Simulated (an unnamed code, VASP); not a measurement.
## ZrC3: VASP beside the unnamed code

```xyz
4
Lattice="2.2313 1.2882 2.6175 -2.2313 1.2882 2.6175 0.0000 -2.5765 2.6175" Properties=species:S:1:pos:R:3 pbc="T T T"
Zr    0.0000    0.0000    3.6697
C    -1.8081    0.5552    2.3609
C     1.3849    1.2882    2.3609
C     0.4232   -1.8435    2.3609
```

Alike in both runs: functional PBE; k mesh 6 × 6 × 6; occupations gaussian, width 0.1 eV; no spin polarisation.

The unnamed code relaxed the structure, and its values are those at the end. VASP's run is a single point on that final structure, the one shown.

|  | VASP | unnamed code |
| --- | --- | --- |
| version | VASP 6.6.1 | unnamed code |
| potentials or method | VASP PAW PBE potentials, release 64 (Zr_sv, C_h) | scalar-relativistic, plane waves, PAW |
| plane-wave cutoff (eV) | 1300 | 420 |
| valence electrons in the cell | 24 | 24 |

VASP gave:

* gap on the k mesh at the Fermi level (eV): none
* pressure (GPa): 0.1

**Question.** What did the unnamed code give for the same quantities?

**Answer.** gap on the k mesh at the Fermi level (eV): none; pressure (GPa): 0.0.

A gap of «none» marks a metal or a gap that the smearing closes. The functional is the same, so the differences come from potentials, cutoffs and numerics.

How long it took:

|  | VASP | unnamed code |
| --- | --- | --- |
| wall time | not given | 53 s |
| run on | 1 core | 1 thread |
| processor | AMD EPYC 7R43 (Zen 3) | AMD EPYC 7R43 (Zen 3) |
| launch command | `mpirun -np 1 vasp_std > vasp.out` | `dft run input.yaml --threads 1 --pin off --max-ram 2560MiB --backend cpu --events-out ev --progress --plain --runs-dir out` |

Each time is that of a single run on a host shared with other jobs, which can slow it. The unnamed code's time covers its whole relaxation, of 9 steps. The unnamed code was a development build. These times show the scale of the cost.
